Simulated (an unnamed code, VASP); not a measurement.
One calculation of InB2, two programs

```
In B
1.0
     1.94065    1.12044    3.28167
    -1.94065    1.12044    3.28167
     0.00000   -2.24088    3.28167
In B
1 2
Cartesian
  0.0000 0.0000 0.0000
  0.0000 0.0000 4.1194
  0.0000 0.0000 5.7256
```

Alike in both runs: functional PBE; k mesh 6 × 6 × 6; occupations gaussian, width 0.1 eV; no spin polarisation.

The unnamed code relaxed the structure, and its values are those at the end. VASP's run is a single point on that final structure, the one shown.

|  | VASP | unnamed code |
| --- | --- | --- |
| version | VASP 6.6.1 | unnamed code |
| potentials or method | VASP PAW PBE potentials, release 64 (In_d, B) | scalar-relativistic, plane waves, PAW |
| plane-wave cutoff (eV) | 520 | 420 |
| valence electrons in the cell | 19 | 19 |

|  | VASP | unnamed code | unnamed code less VASP |
| --- | --- | --- | --- |
| gap on the k mesh at the Fermi level (eV) | none | none | - |
| pressure (GPa) | 0.0 | 0.0 | +0.01 |
| rms of the force components (eV/Å) | 0.010 | 0.004 | -0.0065 |

A gap of «none» marks a metal or a gap that the smearing closes.

Cost of the runs:

|  | unnamed code | VASP |
| --- | --- | --- |
| wall time | 23 s | not given |
| run on | 1 thread | 1 core |
| processor | Arm Neoverse V1 | Intel Xeon 8259CL |
| launch command | `dft run input.yaml --threads 1 --pin off --max-ram 2560MiB --backend cpu --events-out ev --progress --plain --runs-dir out` | `mpirun -np 1 vasp_std > vasp.out` |

Each run was timed once on a shared host, so it is rough. The unnamed code's time covers its whole relaxation, of 15 steps. The unnamed code was a development build.
